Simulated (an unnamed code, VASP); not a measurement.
# Cu2O in VASP and in the unnamed code

POSCAR

```
Cu2O
1.0
    4.4159235101      0.0000000000      0.0000000000
    0.0000000000      4.4159235101      0.0000000000
    0.0000000000      0.0000000000      3.9496800183
Cu O
4 2
Direct
    0.2500000000      0.2500000000      0.7500000000
    0.7500000000      0.2500000000      0.2500000000
    0.2500000000      0.7500000000      0.2500000000
    0.7500000000      0.7500000000      0.7500000000
    0.5000000000      0.5000000000      0.5000000000
    0.0000000000      0.0000000000      0.0000000000
```

File INCAR.step1:

```
ALGO = Normal
EDIFF = 1E-5
ENCUT = 660
GGA = PE
GGA_COMPAT = False
ISMEAR = 0
LASPH = True
LCHARG = False
LREAL = False
LWAVE = True
NBANDS = 37
NELM = 120
PREC = Accurate
SIGMA = 0.01
```

INCAR.step2

```
ALGO = Normal
EDIFF = 1E-6
ENCUT = 660
GGA_COMPAT = False
ISIF = 2
ISMEAR = 0
ISTART = 1
LASPH = True
LCHARG = False
LMIXTAU = True
LREAL = False
LWAVE = False
METAGGA = R2SCAN
NBANDS = 37
NELM = 120
PREC = Accurate
SIGMA = 0.01
```

File KPOINTS:

```
k-points
0
Gamma
  6 6 6
```

Input for the unnamed code:

```yaml
crystal:
  lattice:
    - [4.4159235101, 0.0, 0.0]
    - [0.0, 4.4159235101, 0.0]
    - [0.0, 0.0, 3.9496800183]
  atoms:
    - { symbol: Cu, position: [0.25, 0.25, 0.75] }
    - { symbol: Cu, position: [0.75, 0.25, 0.25] }
    - { symbol: Cu, position: [0.25, 0.75, 0.25] }
    - { symbol: Cu, position: [0.75, 0.75, 0.75] }
    - { symbol: O, position: [0.5, 0.5, 0.5] }
    - { symbol: O, position: [0.0, 0.0, 0.0] }
kpoints:
  mp_grid: { grid: [6, 6, 6] }
  band_path:
    path: [[0.0, 0.0, 0.0], [0.0, 0.5, 0.0], [0.5, 0.5, 0.0], [0.5, 0.5, 0.5]]
    npoints: 1
hamiltonian:
  xc: r2scan
scf:
  occupations: { method: fixed }
  n_extra_bands: 5
output:
  forces: true
  stress: true
  eigenvalues: true
```

Change from the starting cell: epitaxial_xy strain +4.0%.

Alike in both runs: task single point; functional r2SCAN; k mesh 6 × 6 × 6; no spin polarisation.

```csv
,VASP,unnamed code
version,VASP 6.6.1,unnamed code
potentials or method,"VASP PAW PBE potentials, release 64 (Cu, O)","plane waves, PAW"
plane-wave cutoff (eV),660,500
occupations,"gaussian, width 0.01 eV",fixed
valence electrons in the cell,56,88
```

|  | VASP | unnamed code | unnamed code less VASP |
| --- | --- | --- | --- |
| gap on the k mesh at the Fermi level (eV) | 0.60 | 0.60 | +0.006 |
| pressure (GPa) | -0.6 | -1.3 | -0.77 |
| traceless stress, the component that is largest in VASP (GPa) | 1.16 | 1.30 | +0.139 |

VASP's potentials were made for PBE, not for r2SCAN. VASP's potentials hold 56 valence electrons a cell and the unnamed code's 88, so a difference there can come from the potentials and not from the codes.

How long it took:

- unnamed code: 8.4 s of wall time on 2 threads of an AMD EPYC 7R13 (Zen 3), started by `dft run input.yaml --threads 2 --pin off --max-ram 20275MiB --backend cpu --events-out ev --progress --plain --runs-dir out`.

Each run was timed once on a shared host, so it is rough. A run may also have computed things that aren't shown. The unnamed code was a development build.
